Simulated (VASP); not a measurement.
# SrO (Fm-3m) in VASP: vibrations by perturbation theory with PBE

Aim: the vibrations by perturbation theory of SrO with PBE.

All numbers are computed with VASP 6.6.1; they aren't measurements. Logs are shortened: lines on timing, memory, paths and dates and some standing lists are left out, and cuts for length are marked.

### Step 1. The cell of the first run

It takes space group Fm-3m (No. 225, cubic). Conventional cell: a = 5.133 Å, b = 5.133 Å, c = 5.133 Å, α = 90.00°, β = 90.00°, γ = 90.00°. Sr (site symmetry m-3m) has 6 O at 2.57 Å within 3.4 Å. O (site symmetry m-3m) has 6 Sr at 2.57 Å within 3.4 Å.

### Step 2. Vibrations by perturbation theory, PBE

The input, INCAR:

```
SYSTEM = SrO
PREC = Accurate ; ENCUT = 600
EDIFF = 1E-8 ; ISMEAR = 0
SIGMA = 0.01 ; LREAL = .False.
LASPH = .True. ; NELM = 120
ALGO = Normal ; ISIF = 2
LWAVE = .False. ; LCHARG = .True.
GGA = PE ; NBANDS = 15
IBRION = 8 ; NSW = 1
GGA_COMPAT = .False.
```

The input, KPOINTS:

```
regular mesh
0
Gamma
  6 6 6
  0 0 0
```

The input, POSCAR:

```
SrO
1.0
    0.0000000000      2.5663000000      2.5663000000
    2.5663000000      0.0000000000      2.5663000000
    2.5663000000      2.5663000000      0.0000000000
Sr O
1 1
Direct
    0.5000000000      0.5000000000      0.5000000000
    0.0000000000      0.0000000000      0.0000000000
```

Potentials or basis: VASP PAW PBE potentials, release 64 (Sr_sv, O).

Command:

```
$ cat potpaw_PBE.64/Sr_sv/POTCAR potpaw_PBE.64/O/POTCAR > POTCAR
$ mpirun -np 1 vasp_std > vasp.out
```

OUTCAR:

```text
SYSTEM = SrO
   PREC = Accurate
   ENCUT = 600
   EDIFF = 1E-8
   ISMEAR = 0
   LREAL = .False.
   LASPH = .True.
   NELM = 120
   ISIF = 2
   GGA = PE
   IBRION = 8
   NSW = 1

 ion  position               nearest neighbor table
   1  0.500  0.500  0.500-   2 2.57   2 2.57   2 2.57   2 2.57   2 2.57   2 2.57
   2  0.000  0.000  0.000-   1 2.57   1 2.57   1 2.57   1 2.57   1 2.57   1 2.57

  LATTYP: Found a face centered cubic cell.
 ALAT       =     5.1326000000

  Lattice vectors:

 A1 = (   0.0000000000,   2.5663000000,   2.5663000000)
 A2 = (   2.5663000000,   0.0000000000,   2.5663000000)
 A3 = (   2.5663000000,   2.5663000000,   0.0000000000)

Analysis of symmetry for initial positions (statically):
=====================================================================
 Subroutine PRICEL returns:
 Original cell was already a primitive cell.

 Routine SETGRP: Setting up the symmetry group for a
 face centered cubic supercell.

 Subroutine GETGRP returns: Found 48 space group operations
 (whereof 48 operations were pure point group operations)
 out of a pool of 48 trial point group operations.

The static configuration has the point symmetry O_h .

Analysis of symmetry for dynamics (positions and initial velocities):
=====================================================================
 Subroutine PRICEL returns:
 Original cell was already a primitive cell.

 Routine SETGRP: Setting up the symmetry group for a
 face centered cubic supercell.

 Subroutine GETGRP returns: Found 48 space group operations
 (whereof 48 operations were pure point group operations)
 out of a pool of 48 trial point group operations.

The dynamic configuration has the point symmetry O_h .

 Subroutine INISYM returns: Found 48 space group operations
 (whereof 48 operations are pure point group operations),
 and found     1 'primitive' translations

----------------------------------------------------------------------------------------

                                     Primitive cell

  volume of cell :      33.8028

  direct lattice vectors                    reciprocal lattice vectors
     0.000000000  2.566300000  2.566300000    -0.194833028  0.194833028  0.194833028
     2.566300000  0.000000000  2.566300000     0.194833028 -0.194833028  0.194833028
     2.566300000  2.566300000  0.000000000     0.194833028  0.194833028 -0.194833028

  length of vectors
     3.629296265  3.629296265  3.629296265     0.337460704  0.337460704  0.337460704

  position of ions in fractional coordinates (direct lattice)
     0.500000000  0.500000000  0.500000000
     0.000000000  0.000000000  0.000000000

  ion indices of the primitive-cell ions
   primitive index   ion index
                 1           1
                 2           2

----------------------------------------------------------------------------------------

 KPOINTS: regular mesh

Automatic generation of k-mesh.
 Grid dimensions read from file:
 generate k-points for:    6    6    6

 Generating k-lattice:

  Cartesian coordinates                     Fractional coordinates (reciprocal lattice)
    -0.032472171  0.032472171  0.032472171     0.166666667  0.000000000  0.000000000
     0.032472171 -0.032472171  0.032472171     0.000000000  0.166666667  0.000000000
     0.032472171  0.032472171 -0.032472171     0.000000000  0.000000000  0.166666667

  Length of vectors
     0.056243451  0.056243451  0.056243451

  Shift w.r.t. Gamma in fractional coordinates (k-lattice)
     0.000000000  0.000000000  0.000000000
[... 74 lines left out ...]
 Gauss-broadening in eV      SIGMA  =   0.01
  energy-cutoff  :      600.00
  volume of cell :       33.80
 maximum number of plane-waves:      1158
 NGX is ok and might be reduce to    30

--------------------------------------- Ionic step        1  -------------------------------------------

 number of electron      15.9999997 magnetization

 Free energy of the ion-electron system (eV)
  ---------------------------------------------------
  ext. energy  EPLUGINS =         0.00000000
  ---------------------------------------------------
  free energy    TOTEN  =       -12.03867882 eV

  energy without entropy =      -12.03867882  energy(sigma->0) =      -12.03867882

 E-fermi :   1.8111     XC(G=0): -10.0520

 val. band max:        1.6885703809   @ k =   0.0000   0.0000   0.0000
 cond. band min:       4.9510972886   @ k =   0.5000   0.5000   0.0000
 fundamental gap:      3.2625269077
 Fermi energy:         1.8111416617

 k-point     1 :       0.0000    0.0000    0.0000
  band No.  band energies     occupation
      1     -30.6809      2.00000
      2     -13.4085      2.00000
      3     -12.3130      2.00000
      4     -12.3130      2.00000
      5     -12.3130      2.00000
      6       1.6886      2.00000
      7       1.6886      2.00000
      8       1.6886      2.00000
      9       5.7120      0.00000
     10       7.9120      0.00000
     11       7.9120      0.00000
     12       7.9120      0.00000
     13      10.0915      0.00000
     14      10.0915      0.00000
[... 259 lines left out ...]
      4     -12.8430      2.00000
      5     -11.9138      2.00000
      6       0.7990      2.00000
      7       1.2345      2.00000
      8       1.3538      2.00000
      9       6.3426      0.00000
     10       9.2983      0.00000
     11      10.1904      0.00000
     12      12.7344      0.00000
     13      12.8376      0.00000
     14      14.7330      0.00000
     15      15.2420      0.00000

------------------------ aborting loop because EDIFF is reached ----------------------------------------

  FORCE on cell =-STRESS in cart. coord.  units (eV):
  Direction    XX          YY          ZZ          XY          YZ          ZX
  --------------------------------------------------------------------------------------
  -------------------------------------------------------------------------------------
  Total        0.8077163      0.8077163      0.8077163      0.0000000      0.0000000      0.0000000
  in kB       38.2839894     38.2839894     38.2839894      0.0000000      0.0000000      0.0000000
  external PRESSURE =      38.2839894 kB  Pullay stress =       0.0000000 kB

 VOLUME and BASIS-vectors are now :
 -----------------------------------------------------------------------------
  energy-cutoff  :      600.00
  volume of cell :       33.80
      direct lattice vectors                 reciprocal lattice vectors
     0.000000000  2.566300000  2.566300000    -0.194833028  0.194833028  0.194833028
     2.566300000  0.000000000  2.566300000     0.194833028 -0.194833028  0.194833028
     2.566300000  2.566300000  0.000000000     0.194833028  0.194833028 -0.194833028

 POSITION                                       TOTAL-FORCE (eV/Angst)
 -----------------------------------------------------------------------------------
      2.56630      2.56630      2.56630         0.000000     -0.000000      0.000000
      0.00000      0.00000      0.00000        -0.000000      0.000000     -0.000000
 -----------------------------------------------------------------------------------
    total drift:                               -0.000000      0.000000      0.000000

  FREE ENERGIE OF THE ION-ELECTRON SYSTEM (eV)
  ---------------------------------------------------
  free  energy   TOTEN  =       -12.0386788183 eV

  energy  without entropy=      -12.0386788183  energy(sigma->0) =      -12.03867882

[... ionic steps 2 to 3 ...]

--------------------------------------- Ionic step        4  -------------------------------------------

------------------------ aborting loop because EDIFF is reached ----------------------------------------

[... ionic steps 5 to 6 ...]

--------------------------------------- Ionic step        7  -------------------------------------------

 Free energy of the ion-electron system (eV)
  ---------------------------------------------------
  ---------------------------------------------------
  free energy    TOTEN  =        -0.36648166 eV

  energy without entropy =       -0.36648166

------------------------ aborting loop because EDIFF is reached ----------------------------------------

 INTERNAL STRAIN TENSOR  FOR ION    2  DIRECTION 1   (eV/Angst):
 -----------------------------------------------------------------------------
    -0.00174  0.00000  0.00000
    -0.00000 -0.00331 -0.00000
     0.00000 -0.00000 -0.00331

 INTERNAL STRAIN TENSOR FOR ION    2 for displacements in x,y,z  (eV/Angst):
          X           Y           Z          XY          YZ          ZX
  --------------------------------------------------------------------------------
  x     0.00000     0.00000     0.00000     0.00000     0.00000     0.00000
  y     0.00000     0.00000     0.00000     0.00000     0.00000     0.00000
  z     0.00000     0.00000     0.00000     0.00000     0.00000     0.00000

 SECOND DERIVATIVES (NOT SYMMETRIZED)
 ------------------------------------
               1X          1Y          1Z          2X          2Y          2Z
  1X    -2.348233    0.000000    0.000000    2.348233    0.000000    0.000000
  1Y     0.000000   -2.348233    0.000000    0.000000    2.348233    0.000000
  1Z     0.000000    0.000000   -2.348233    0.000000    0.000000    2.348233
  2X     2.328058    0.000000    0.000000   -2.328058    0.000000    0.000000
  2Y     0.000000    2.328058    0.000000    0.000000   -2.328058    0.000000
  2Z     0.000000    0.000000    2.328058    0.000000    0.000000   -2.328058

 Eigenvectors and eigenvalues of the dynamical matrix
 ----------------------------------------------------

   1 f  =    6.489312 THz    40.773552 2PiTHz  216.460159 cm-1    26.837627 meV
             X         Y         Z           dx          dy          dz
      2.566300  2.566300  2.566300     0.394388    0.000000    0.000000
      0.000000  0.000000  0.000000    -0.918944    0.000000   -0.000000
[... 21 lines left out ...]
   6 f/i=    0.010147 THz     0.063755 2PiTHz    0.338467 cm-1     0.041965 meV
             X         Y         Z           dx          dy          dz
      2.566300  2.566300  2.566300    -0.043435    0.103989   -0.912008
      0.000000  0.000000  0.000000    -0.018641    0.044629   -0.391411

--------------------------------------------------------------------------------------------------------

 ELASTIC MODULI CONTR FROM IONIC RELAXATION (kBar)
 Direction    XX          YY          ZZ          XY          YZ          ZX
 --------------------------------------------------------------------------------
 XX           0.0000      0.0000      0.0000      0.0000      0.0000      0.0000
 YY           0.0000      0.0000      0.0000      0.0000      0.0000      0.0000
 ZZ           0.0000      0.0000      0.0000      0.0000      0.0000      0.0000
 XY           0.0000      0.0000      0.0000      0.0000      0.0000      0.0000
 YZ           0.0000      0.0000      0.0000      0.0000      0.0000      0.0000
 ZX           0.0000      0.0000      0.0000      0.0000      0.0000      0.0000
 --------------------------------------------------------------------------------
```

Wall time 94 s (1 thread of Intel Xeon 8481C, shared host); peak memory 0.21 GiB.

What came out:

```yaml
Highest_phonon_frequency_at_Γ_LO-TO_splitting_left_out: 216 cm⁻¹
```

Phonon frequencies in cm⁻¹ (negative: imaginary):
| q point | frequencies |
| --- | --- |
| (0.000, 0.000, 0.000) | 0 0 0 216 216 216 |

Caveat: the cell stands under pressure or tension, which shifts response properties.
